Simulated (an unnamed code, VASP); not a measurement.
This is a calculation of AgCl for VASP 6.6.1.

Contents of INCAR:

```
ALGO = Normal
EDIFF = 1E-6
EDIFFG = -0.01
ENCUT = 600
GGA = PS
IBRION = 2
ISIF = 3
ISMEAR = -1
IVDW = 13
LASPH = T
LCHARG = F
LREAL = F
LWAVE = F
NELM = 60
NSW = 60
PREC = Accurate
SIGMA = 0.05
```

The input KPOINTS:

```
k-points
0
Gamma
  8 8 8
```

File POSCAR:

```
AgCl
1.0
    0.0000000000      2.7350000000      2.7350000000
    2.7350000000      0.0000000000      2.7350000000
    2.7350000000      2.7350000000      0.0000000000
Ag Cl
1 1
Direct
    0.0000000000      0.0000000000      0.0000000000
    0.5000000000      0.5000000000      0.5000000000
```

Potentials or basis: VASP PAW PBE potentials, release 64 (Ag, Cl).

Command:

```console
$ cat potpaw_PBE.64/Ag/POTCAR potpaw_PBE.64/Cl/POTCAR > POTCAR
$ mpirun -np 1 vasp_std > vasp.out
```

Q: Translate it to the unnamed code. Potentials there: unnamed-code PAW.

A: As run (the cutoff follows the program's own potentials):

Contents of input.yaml:

```yaml
crystal:
  lattice:
    - [0.0, 2.735, 2.735]
    - [2.735, 0.0, 2.735]
    - [2.735, 2.735, 0.0]
  atoms:
    - { symbol: Ag, position: [0.0, 0.0, 0.0] }
    - { symbol: Cl, position: [0.5, 0.5, 0.5] }
hamiltonian:
  xc: pbesol
  pseudopotentials: { kind: paw }
  dispersion: d4
kpoints:
  mp_grid: { grid: [8, 8, 8] }
scf:
  occupations: { method: fermi_dirac, width: 0.05 }
output:
  forces: true
  stress: true
  eigenvalues: true
relax:
  f_tol: 0.01
  max_steps: 40
  cell: { stress_tol: 0.05 }
```

Potentials or basis: unnamed-code PAW.

Run with:

```bash
$ dft run input.yaml --threads 1 --pin off --max-ram 3584MiB --backend cpu --events-out ev --progress --plain --runs-dir out
```

Both were run:

|  | VASP | unnamed code | unnamed code less VASP |
| --- | --- | --- | --- |
| gap on the k mesh at the Fermi level, each at its own relaxed structure (eV) | 0.72 | 0.73 | +0.002 |
| relaxed volume (Å³/atom) | 19.67 | 19.69 | +0.021 |
| relaxed length of the cell vector where the two differ most in proportion (Å) | 3.817 | 3.819 | +0.0014 |

VASP's potentials were made for PBE, not for PBEsol. VASP's potentials hold 18 valence electrons a cell and the unnamed code's 26, so a difference there can come from the potentials and not from the codes.

Noted on the unnamed code's run: the plane-wave basis is chosen anew once the cell has moved, so the energies of steps on either side of that aren't comparable.

Run times:

- unnamed code: 12 s of wall time on 1 thread of an Intel Xeon at 2.3 GHz, started by `dft run input.yaml --threads 1 --pin off --max-ram 3584MiB --backend cpu --events-out ev --progress --plain --runs-dir out`.

Each time is that of a single run on a host shared with other jobs, which can slow it. The unnamed code's time covers its whole relaxation, of 4 steps. The unnamed code was a development build. These times show the scale of the cost.
